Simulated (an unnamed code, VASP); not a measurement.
GaSb: VASP beside the unnamed code

```
CELL_PARAMETERS angstrom
4.32608 0.00000 0.00000
0.00000 6.11800 0.00000
0.00000 0.00000 34.46736
ATOMIC_POSITIONS crystal
Sb 0.00000 0.75000 0.28035
Sb 0.50000 0.25000 0.21760
Sb 0.00000 0.75000 0.40587
Sb 0.50000 0.25000 0.34311
Sb 0.00000 0.75000 0.53138
Sb 0.50000 0.25000 0.46862
Sb 0.00000 0.75000 0.65689
Sb 0.50000 0.25000 0.59413
Sb 0.00000 0.75000 0.78240
Sb 0.50000 0.25000 0.71965
Ga 0.00000 0.00000 0.21760
Ga 0.50000 0.50000 0.28035
Ga 0.00000 0.00000 0.34311
Ga 0.50000 0.50000 0.40587
Ga 0.00000 0.00000 0.46862
Ga 0.50000 0.50000 0.53138
Ga 0.00000 0.00000 0.59413
Ga 0.50000 0.50000 0.65689
Ga 0.00000 0.00000 0.71965
Ga 0.50000 0.50000 0.78240
```

Alike in both runs: task single point; functional PBE; k mesh 7 × 5 × 1; occupations fermi-dirac, width 0.1 eV; no spin polarisation.

|  | VASP | unnamed code |
| --- | --- | --- |
| version | VASP 6.6.1 | unnamed code |
| potentials or method | VASP PAW PBE potentials, release 64 (Sb, Ga_d) | scalar-relativistic, plane waves, PAW |
| plane-wave cutoff (eV) | 520 | 425 |
| valence electrons in the cell | 180 | 280 |

The unnamed code gave:

- rms of the force components (eV/Å): 0.300

Question: Which values does VASP return?

Answer: rms of the force components (eV/Å): 0.296.

VASP's potentials hold 180 valence electrons a cell and the unnamed code's 280, so a difference there can come from the potentials and not from the codes.

Spin-orbit coupling is off throughout.

Time and hardware:

- unnamed code: 65 s of wall time on 8 threads of an AMD EPYC (Zen 3), started by `dft run input.yaml --threads 8 --pin off --max-ram 26624MiB --backend cpu --events-out ev --progress --plain --runs-dir out`.

Each time is that of a single run on a host shared with other jobs, which can slow it. A run may also have computed things that aren't shown. The unnamed code was a development build.
